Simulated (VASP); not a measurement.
# YCuF4 (I-4) in VASP: further runs, part 2 of 2

VASP 6.6.1.

## 4. Single point, r2SCAN+rVV10

This run uses another cell than the first one, of 12.16 Å³/atom.

The input, POSCAR:

```
YCuF4
1.0
   -2.6816097077      2.6816097077      2.5355149805
    2.6816097077     -2.6816097077      2.5355149805
    2.6816097077      2.6816097077     -2.5355149805
Y Cu F
1 1 4
Direct
    0.0000000000      0.0000000000      0.0000000000
    0.7500000000      0.2500000000      0.5000000000
    0.1164214860      0.5459030576      1.0187537422
    0.5271493153      0.0976677437     -0.0187537422
    0.9023322563      0.8835785140      0.4294815716
    0.4540969424      0.4728506847      0.5705184284
```

The input, INCAR.step1:

```
  ALGO = Normal
  EDIFF = 1E-5
  ENCUT = 660
  GGA = PE
  GGA_COMPAT = F
  ISMEAR = -1
  LASPH = T
  LCHARG = F
  LREAL = F
  LWAVE = T
  NBANDS = 34
  NELM = 120
  PREC = Accurate
  SIGMA = 0.03
```

The input, INCAR.step2:

```
  ALGO = Normal
  BPARAM = 11.95
  CPARAM = 0.0093
  EDIFF = 1E-6
  ENCUT = 660
  GGA_COMPAT = F
  ISIF = 2
  ISMEAR = -1
  ISTART = 1
  IVDW_NL = 2
  LASPH = T
  LCHARG = F
  LMIXTAU = T
  LREAL = F
  LUSE_VDW = T
  LWAVE = F
  METAGGA = R2SCAN
  NBANDS = 34
  NELM = 120
  PREC = Accurate
  SIGMA = 0.03
```

The input, KPOINTS:

```
k-points
0
Gamma
  8 8 8
```

Potentials or basis: VASP PAW PBE potentials, release 64 (Y_sv, Cu, F).

The run is started by

```sh
$ cat potpaw_PBE.64/Y_sv/POTCAR potpaw_PBE.64/Cu/POTCAR potpaw_PBE.64/F/POTCAR > POTCAR
$ cp INCAR.step1 INCAR
$ mpirun -np 1 vasp_std > vasp.out
$ cp INCAR.step2 INCAR
$ mpirun -np 1 vasp_std > vasp.out
```

OUTCAR:

```text
BPARAM = 11.95
   EDIFF = 1E-6
   ENCUT = 660
   ISIF = 2
   ISMEAR = -1
   ISTART = 1
   IVDW_NL = 2
   LASPH = T
   LREAL = F
   METAGGA = R2SCAN
   NELM = 120
   PREC = Accurate

 ion  position               nearest neighbor table
   1  0.000  0.000  0.000-   4 2.31   5 2.31   6 2.31   3 2.31   3 2.35   5 2.35   6 2.35   4 2.35
                             2 2.97   2 2.97   2 2.97   2 2.97
   2  0.750  0.250  0.500-   4 2.02   3 2.02   6 2.02   5 2.02   1 2.97   1 2.97   1 2.97   1 2.97

   3  0.116  0.546  0.019-   2 2.02   1 2.31   1 2.35
   4  0.527  0.098  0.981-   2 2.02   1 2.31   1 2.35
   5  0.902  0.884  0.429-   2 2.02   1 2.31   1 2.35
   6  0.454  0.473  0.571-   2 2.02   1 2.31   1 2.35

  LATTYP: Found a body centered tetragonal cell.
 ALAT       =     5.3632194154
 C/A-ratio  =     0.9455197649

  Lattice vectors:

 A1 = (  -2.6816097077,   2.6816097077,   2.5355149805)
 A2 = (   2.6816097077,  -2.6816097077,   2.5355149805)
 A3 = (   2.6816097077,   2.6816097077,  -2.5355149805)

Analysis of symmetry for initial positions (statically):
=====================================================================
 Subroutine PRICEL returns:
 Original cell was already a primitive cell.

 Routine SETGRP: Setting up the symmetry group for a
 body centered tetragonal supercell.

 Subroutine GETGRP returns: Found  4 space group operations
 (whereof  4 operations were pure point group operations)
 out of a pool of 16 trial point group operations.

The static configuration has the point symmetry S_4 .

Analysis of symmetry for dynamics (positions and initial velocities):
=====================================================================
 Subroutine PRICEL returns:
 Original cell was already a primitive cell.

 Routine SETGRP: Setting up the symmetry group for a
 body centered tetragonal supercell.

[... 128 lines left out ...]
   EFERMI_NEDOS =   21; number of points for ismear=-14 and -15
   IALGO  =     38    algorithm
   IMIX   =      4    mixing-type and parameters
     AMIX     =   0.40;   BMIX     =  1.00
     AMIX_MAG =   1.60;   BMIX_MAG =  1.00
  volume/ion in A,a.u.               =      12.16        82.03
  Fermi-wavevector in a.u.,A,eV,Ry     =   1.443530  2.727876 28.351521  2.083778
  Thomas-Fermi vector in A             =   2.561927
   LORBIT       =      0    0 simple, 1 ext, 2 COOP (PROOUT), +10 PAW based schemes
   METAGGA = R2SCAN    functional components
   LHFCALC =     F    Hartree Fock is set to
   AEXX    =    0.0000 exact exchange contribution
   IVDW_NL    =     2    kernel type
   BPARAM     =11.9500
   IVDW    =     0    specifies the selected vdW correction
   LEPSILON=     F    determine dielectric tensor
   LRPA    =     F    only Hartree local field effects (RPA)
 non-spin polarized calculation
  energy-cutoff  :      660.00
  volume of cell :       72.93
 maximum number of plane-waves:      2840
 NGX is ok and might be reduce to    40
   NGX = 19   NGY = 19   NGZ = 19

 number of electron      49.9999994 magnetization

 Free energy of the ion-electron system (eV)
  ---------------------------------------------------
  ext. energy  EPLUGINS =         0.00000000
  ---------------------------------------------------
  free energy    TOTEN  =       -60.72889095 eV

  energy without entropy =      -60.72889095  energy(sigma->0) =      -60.72889095

 E-fermi :   4.3861     XC(G=0): -11.1852

 val. band max:        3.6113983566   @ k =   0.5000   0.5000   0.5000
 cond. band min:       5.3355849069   @ k =   0.0000   0.0000   0.0000
 fundamental gap:      1.7241865503
 Fermi energy:         4.3861301046

 k-point     1 :       0.0000    0.0000    0.0000
  band No.  band energies     occupation
      1     -41.0445      2.00000
      2     -22.6205      2.00000
      3     -22.2288      2.00000
      4     -21.9658      2.00000
      5     -21.9658      2.00000
      6     -20.4253      2.00000
[... 877 lines left out ...]
     33      12.3302      0.00000
     34      15.2291      0.00000

 [... further k-points ...]
[... 5 lines left out ...]
  --------------------------------------------------------------------------------------
  -------------------------------------------------------------------------------------
  Total        0.0887574      0.0887574     -0.1468921     -0.0000119      0.0000000      0.0000000
  in kB        1.9498348      1.9498348     -3.2269459     -0.0002623      0.0000000      0.0000000
  external PRESSURE =       0.2242412 kB  Pullay stress =       0.0000000 kB

 VOLUME and BASIS-vectors are now :
 -----------------------------------------------------------------------------
  energy-cutoff  :      660.00
  volume of cell :       72.93
      direct lattice vectors                 reciprocal lattice vectors
    -2.681609708  2.681609708  2.535514980     0.000000000  0.186455172  0.197198598
     2.681609708 -2.681609708  2.535514980     0.186455172  0.000000000  0.197198598
     2.681609708  2.681609708 -2.535514980     0.186455172  0.186455172  0.000000000

 POSITION                                       TOTAL-FORCE (eV/Angst)
 -----------------------------------------------------------------------------------
      0.00000      0.00000      0.00000         0.000000      0.000000      0.000000
      0.00000      2.68161      1.26776        -0.000000      0.000000      0.000000
      1.20199     -1.10141      1.63178         0.023615      0.035472      0.013129
      1.47962      3.78302     -0.90373        -0.023615     -0.035472      0.013129
      1.10141      1.20199      3.43925        -0.035472      0.023615     -0.013129
      1.58020      1.47962      0.90373         0.035472     -0.023615     -0.013129
 -----------------------------------------------------------------------------------
    total drift:                               -0.000000     -0.000000     -0.000000

  FREE ENERGIE OF THE ION-ELECTRON SYSTEM (eV)
  ---------------------------------------------------
  free  energy   TOTEN  =       -60.7288909481 eV

  energy  without entropy=      -60.7288909481  energy(sigma->0) =      -60.72889095
```

OUTCAR.step1:

```text
EDIFF = 1E-5
   ENCUT = 660
   GGA = PE
   ISMEAR = -1
   LASPH = T
[... 1126 lines left out ...]
      1.20199     -1.10141      1.63178         0.083863      0.136106      0.035220
      1.47962      3.78302     -0.90373        -0.083863     -0.136106      0.035220
      1.10141      1.20199      3.43925        -0.136106      0.083863     -0.035220
      1.58020      1.47962      0.90373         0.136106     -0.083863     -0.035220
 -----------------------------------------------------------------------------------
    total drift:                                0.000000      0.000000     -0.000000

  FREE ENERGIE OF THE ION-ELECTRON SYSTEM (eV)
  ---------------------------------------------------
  free  energy   TOTEN  =       -34.3292472569 eV

  energy  without entropy=      -34.3292472569  energy(sigma->0) =      -34.32924726
```

It took 22 min on 1 thread of Oxide Virtual Turin-like, shared host; peak memory 0.65 GiB.

Results:

- Free energy: -60.7289 eV
- Pressure: 0.0 GPa
- Largest force: 0.045 eV/Å
- Band gap on the k mesh: 1.72 eV (least direct gap 2.07 eV)

Forces in eV/Å, atoms in the order of the input:
```
Y    0.000  0.000  0.000
Cu   0.000  0.000  0.000
F    0.024  0.035  0.013
F   -0.024 -0.035  0.013
F   -0.035  0.024 -0.013
F    0.035 -0.024 -0.013
```

Stress tensor (GPa, compression positive):
```
 0.19  0.00  0.00
 0.00  0.19  0.00
 0.00  0.00 -0.32
```

Caveat: the PAW data sets were made with another functional, which shifts forces and pressure a little.

## 5. Summary

| level | cell | k mesh | cutoff (eV) | gap on the mesh (eV) | pressure (GPa) | largest force (eV/Å) |
| --- | --- | --- | --- | --- | --- | --- |
| PBEsol | a = 4.576 Å, angles 108.2, 108.2, 112.0°, 6 atoms, atomic positions A | 6 × 6 × 6 | 600 | 1.24 | -0.1 | 0.04 |
| r2SCAN+rVV10 | a = 4.562 Å, angles 108.0, 108.0, 112.5°, 6 atoms, atomic positions B | 6 × 6 × 6 | 660 | 1.72 | 0.0 | 0.04 |
| r2SCAN+rVV10 | a = 4.562 Å, angles 108.0, 108.0, 112.5°, 6 atoms, atomic positions B | 8 × 8 × 8 | 660 | 1.72 | 0.0 | 0.04 |

Alike in all rows: task single point; potentials or basis VASP PAW PBE potentials, release 64 (Y_sv, Cu, F); no spin polarisation; smearing fermi-dirac 0.03 eV.

Caveats: the PAW data sets were made with another functional, which shifts forces and pressure a little.

Absolute energies hang on the potentials; compare differences alone.
